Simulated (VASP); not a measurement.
Input of a VASP 6.6.1 run:

Contents of INCAR:

```
SYSTEM = RaSe
PREC = Accurate ; ENCUT = 520
EDIFF = 1E-6 ; ISMEAR = 0
SIGMA = 0.05 ; LREAL = .FALSE.
LASPH = .TRUE. ; NELM = 80
ALGO = Normal ; ISIF = 2
LWAVE = .FALSE. ; LCHARG = .TRUE.
GGA = PS ; LELF = .TRUE.
LVHAR = .TRUE. ; NBANDS = 15
```

File KPOINTS:

```
regular mesh
0
G
  6 6 6
  0 0 0
```

File POSCAR:

```
RaSe
1.0
    4.0141693850      0.0000000000      0.0000000000
    0.0000000000      4.0141693850      0.0000000000
    0.0000000000      0.0000000000      4.0141693850
Ra Se
1 1
Direct
    0.0000000000      0.0000000000      0.0000000000
    0.5000000000      0.5000000000      0.5000000000
```

Potentials or basis: VASP PAW PBE potentials, release 64 (Ra_sv, Se).

The run is started by

```bash
$ cat potpaw_PBE.64/Ra_sv/POTCAR potpaw_PBE.64/Se/POTCAR > POTCAR
$ mpirun -np 1 vasp_std > vasp.out
```

**Question.** Estimate the band gap on the k mesh.

**Answer.** 1.52 eV.

**Question.** Predict the pressure.

**Answer.** 0.0 GPa.

Caveat: the PAW data sets were made with another functional, which shifts forces and pressure a little; spin-orbit coupling is left out, which moves the levels of the heavy elements. A k mesh can miss the band edges.

Run time: the PBEsol single point behind this (2 atoms in its input) needed 17 s of wall time on one MPI rank of Intel Xeon Platinum 8488C (Sapphire Rapids). The host was shared with other jobs, which can slow a run.
